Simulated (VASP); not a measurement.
# Ni (Fm-3m) in VASP: further runs, part 3 of 3

VASP 6.6.1. The steps go on from the part before.

### 4 Single point, LDA

Input file INCAR:

```
SYSTEM = Ni
PREC     = Accurate       ! precision mode
ENCUT    = 600            ! plane-wave cutoff, eV
EDIFF    = 1E-6           ! SCF threshold, eV
ISMEAR   = 0              ! smearing method
SIGMA    = 0.3            ! smearing width, eV
LREAL    = .FALSE.        ! projectors in reciprocal space
LASPH    = .TRUE.         ! aspherical terms in the spheres
NELM     = 120            ! most SCF steps
ALGO     = Normal         ! electronic algorithm
ISIF     = 2              ! what is computed and relaxed
LWAVE    = .FALSE.        ! write WAVECAR
LCHARG   = .FALSE.        ! write CHGCAR
GGA      = CA             ! functional
NBANDS   = 11             ! bands
GGA_COMPAT= .FALSE.
```

Input file KPOINTS:

```
regular mesh
0
G
  16 16 16
  0 0 0
```

Input file POSCAR:

```
Ni
1.0
    0.0000000000      1.7104399105      1.7104399105
    1.7104399105      0.0000000000      1.7104399105
    1.7104399105      1.7104399105      0.0000000000
Ni
1
Direct
    0.0000000000      0.0000000000      0.0000000000
```

Potentials or basis: VASP PAW LDA potentials, release 64 (Ni).

Launch:

```console
cat potpaw_LDA.64/Ni/POTCAR > POTCAR
mpirun -np 1 vasp_std > vasp.out
```

OUTCAR:

```text
SYSTEM = Ni
   PREC = Accurate
   ENCUT = 600
   EDIFF = 1E-6
   ISMEAR = 0
   LREAL = .FALSE.
   LASPH = .TRUE.
   NELM = 120
   ISIF = 2
   GGA = CA

 ion  position               nearest neighbor table
   1  0.000  0.000  0.000-

  LATTYP: Found a face centered cubic cell.
 ALAT       =     3.4208798210

  Lattice vectors:

 A1 = (   0.0000000000,   1.7104399105,   1.7104399105)
 A2 = (   1.7104399105,   0.0000000000,   1.7104399105)
 A3 = (   1.7104399105,   1.7104399105,   0.0000000000)

Analysis of symmetry for initial positions (statically):
=====================================================================
 Subroutine PRICEL returns:
 Original cell was already a primitive cell.

 Routine SETGRP: Setting up the symmetry group for a
 face centered cubic supercell.

 Subroutine GETGRP returns: Found 48 space group operations
 (whereof 48 operations were pure point group operations)
 out of a pool of 48 trial point group operations.

The static configuration has the point symmetry O_h .

Analysis of symmetry for dynamics (positions and initial velocities):
[... 169 lines left out ...]
      2       8.0118      2.00000
      3       8.0118      2.00000
      4       8.0118      2.00000
      5       9.2867      1.99996
      6       9.2867      1.99996
      7      34.7423      0.00000
      8      39.1948      0.00000
      9      39.1948      0.00000
     10      39.1948      0.00000
     11      42.5346      0.00000
[... 309 lines left out ...]
 k-point    24 :      -0.0625    0.0625    0.0000
  band No.  band energies     occupation
      1       1.1458      2.00000
      2       7.8771      2.00000
      3       8.1086      2.00000
      4       8.1279      2.00000
      5       9.1866      2.00000
      6       9.3040      1.99995
      7      33.6013      0.00000
      8      35.5542      0.00000
      9      37.8393      0.00000
     10      39.8054      0.00000
     11      42.5961      0.00000

 [... further k-points ...]

------------------------ aborting loop because EDIFF is reached ----------------------------------------

  FORCE on cell =-STRESS in cart. coord.  units (eV):
  Direction    XX          YY          ZZ          XY          YZ          ZX
  --------------------------------------------------------------------------------------
  -------------------------------------------------------------------------------------
  Total        0.0093298      0.0093298      0.0093298      0.0000000      0.0000000      0.0000000
  in kB        1.4935818      1.4935818      1.4935818      0.0000000      0.0000000      0.0000000
  external PRESSURE =       1.4935818 kB  Pullay stress =       0.0000000 kB

 VOLUME and BASIS-vectors are now :
 -----------------------------------------------------------------------------
  energy-cutoff  :      600.00
  volume of cell :       10.01
      direct lattice vectors                 reciprocal lattice vectors
     0.000000000  1.710439911  1.710439911    -0.292322459  0.292322459  0.292322459
     1.710439911  0.000000000  1.710439911     0.292322459 -0.292322459  0.292322459
     1.710439911  1.710439911  0.000000000     0.292322459  0.292322459 -0.292322459

 POSITION                                       TOTAL-FORCE (eV/Angst)
 -----------------------------------------------------------------------------------
      0.00000      0.00000      0.00000         0.000000      0.000000      0.000000
 -----------------------------------------------------------------------------------
    total drift:                                0.000000      0.000000      0.000000

  FREE ENERGIE OF THE ION-ELECTRON SYSTEM (eV)
  ---------------------------------------------------
  free  energy   TOTEN  =        -6.6061083557 eV

  energy  without entropy=       -6.4962078255  energy(sigma->0) =       -6.55115809
```

stdout:

```text
POSCAR found type information on POSCAR Ni
 POSCAR found :  1 types and       1 ions
 scaLAPACK will be used
 LDA part: xc-table for (Slater(with rela. corr.)+CA(PZ))
 , standard interpolation
 POSCAR, INCAR and KPOINTS ok, starting setup
 FFT: planning ... GRIDC
 FFT: planning ... GRID_SOFT
 FFT: planning ... GRID
 WAVECAR not read
 entering main loop
```

It took 14 s on 1 thread of Intel Xeon 8481C, shared host; peak memory 0.13 GiB.

Results:

* Free energy: -6.6061 eV
* Pressure: 0.1 GPa
* Band gap on the k mesh: zero (bands 5 and 6 overlap by 1.09 eV)

Caveat: so wide a smearing shifts energies and pressures; the run has no spin polarisation. Spin polarisation is off, so any magnetic state and its effect on volume and gap are missing.

### 5 Single point, LDA, non-collinear spin, zero start, spin-orbit coupling

Input file INCAR:

```
ALGO = Normal
EDIFF = 1E-6
ENCUT = 600
GGA = CA
GGA_COMPAT = False
ISIF = 2
ISMEAR = -1
LASPH = True
LCHARG = False
LMAXMIX = 4
LORBIT = 11
LORBMOM = True
LREAL = False
LSORBIT = True
LWAVE = False
MAGMOM = 0 0 0
NBANDS = 21
NELM = 200
PREC = Accurate
SIGMA = 0.1
```

Input file KPOINTS:

```
k-points
0
Gamma
  16 16 16
```

Input file POSCAR:

```
Ni
1.0
    0.0000000000      1.7104399103      1.7104399103
    1.7104399103      0.0000000000      1.7104399103
    1.7104399103      1.7104399103      0.0000000000
Ni
1
Direct
    0.0000000000      0.0000000000      0.0000000000
```

Potentials or basis: VASP PAW LDA potentials, release 64 (Ni).

Launch:

```console
cat potpaw_LDA.64/Ni/POTCAR > POTCAR
mpirun -np 1 vasp_ncl > vasp.out
```

OUTCAR:

```text
EDIFF = 1E-6
   ENCUT = 600
   GGA = CA
   ISIF = 2
   ISMEAR = -1
   LASPH = True
   LORBIT = 11
   LREAL = False
   LSORBIT = True
   NELM = 200
   PREC = Accurate

 ion  position               nearest neighbor table
   1  0.000  0.000  0.000-

  LATTYP: Found a face centered cubic cell.
 ALAT       =     3.4208798206

  Lattice vectors:

 A1 = (   0.0000000000,   1.7104399103,   1.7104399103)
 A2 = (   1.7104399103,   0.0000000000,   1.7104399103)
 A3 = (   1.7104399103,   1.7104399103,   0.0000000000)

Analysis of symmetry for initial positions (statically):
=====================================================================
 Subroutine PRICEL returns:
 Original cell was already a primitive cell.

 Routine SETGRP: Setting up the symmetry group for a
 face centered cubic supercell.

 Subroutine GETGRP returns: Found 48 space group operations
 (whereof 48 operations were pure point group operations)
 out of a pool of 48 trial point group operations.

The static configuration has the point symmetry O_h .

Analysis of symmetry for dynamics (positions and initial velocities):
=====================================================================
 Subroutine PRICEL returns:
 Original cell was already a primitive cell.

[... 783 lines left out ...]
  free  energy   TOTEN  =        -6.5994559183 eV

  energy  without entropy=       -6.5149779002  energy(sigma->0) =       -6.55721691

 orbital moment (x)

 # of ion     p       d       tot
 ----------------------------------------
  1         0.000   0.000   0.000
 ----------------------------------------
            0.000   0.000   0.000

 orbital moment (y)

 # of ion     p       d       tot
 ----------------------------------------
  1         0.000   0.000   0.000
 ----------------------------------------
            0.000   0.000   0.000

 orbital moment (z)

 # of ion     p       d       tot
 ----------------------------------------
  1         0.000   0.000   0.000
 ----------------------------------------
            0.000   0.000   0.000

 Spin-Orbit-Coupling matrix elements

 Ion:    1  E_soc:     -0.0204978
 l=   1
     0.0000000    -0.0004709    -0.0004709
    -0.0004709     0.0000000    -0.0004709
    -0.0004709    -0.0004709     0.0000000
 l=   2
     0.0000000    -0.0004840     0.0000000    -0.0004840    -0.0024615
    -0.0004840     0.0000000    -0.0018461    -0.0004840    -0.0006154
     0.0000000    -0.0018461     0.0000000    -0.0018461     0.0000000
    -0.0004840    -0.0004840    -0.0018461     0.0000000    -0.0006154
    -0.0024615    -0.0006154     0.0000000    -0.0006154     0.0000000
 l=   3
     0.0000000     0.0000000     0.0000000     0.0000000     0.0000000     0.0000000     0.0000000
     0.0000000     0.0000000     0.0000000     0.0000000     0.0000000     0.0000000     0.0000000
     0.0000000     0.0000000     0.0000000     0.0000000     0.0000000     0.0000000     0.0000000
     0.0000000     0.0000000     0.0000000     0.0000000     0.0000000     0.0000000     0.0000000
     0.0000000     0.0000000     0.0000000     0.0000000     0.0000000     0.0000000     0.0000000
     0.0000000     0.0000000     0.0000000     0.0000000     0.0000000     0.0000000     0.0000000
     0.0000000     0.0000000     0.0000000     0.0000000     0.0000000     0.0000000     0.0000000

 total charge

# of ion       s       p       d       tot
------------------------------------------
    1        0.534   0.572   8.374   9.481

 magnetization (x)

# of ion       s       p       d       tot
------------------------------------------
    1        0.000   0.000  -0.000  -0.000

 magnetization (y)

# of ion       s       p       d       tot
------------------------------------------
    1        0.000   0.000  -0.000  -0.000

 magnetization (z)

# of ion       s       p       d       tot
------------------------------------------
    1        0.000  -0.000  -0.000  -0.000
```

Run time: 36 s. Hardware: 1 thread of Intel Xeon 8481C, shared host; peak memory 0.18 GiB.

What came out:

* Free energy: -6.5995 eV
* Pressure: 0.0 GPa
* Net moment: 0.00 μB per cell
* Valence electrons inside the program's atomic spheres: Ni 9.48

Moments on the atoms (μB; x, y, z):
```
Ni  0.00 0.00 0.00
```

### 6 Overview

| spin | smearing | gap on the mesh (eV) | pressure (GPa) |
| --- | --- | --- | --- |
| off | fermi-dirac 1 eV | none | 22.6 |
| off | gaussian 0.6 eV | none | 1.5 |
| off | gaussian 0.3 eV | none | 0.1 |
| non-collinear, zero start, SOC | fermi-dirac 0.1 eV | - | 0.0 |

Alike in all rows: task single point; level LDA; potentials or basis VASP PAW LDA potentials, release 64 (Ni); cell as given; k mesh 16 × 16 × 16; cutoff (eV) 600.

Caveats: so wide a smearing shifts energies and pressures (at least some runs); the cell stands under pressure (at least some runs).

Total energies depend on the potentials used, so only differences within one code and one set of settings carry meaning.
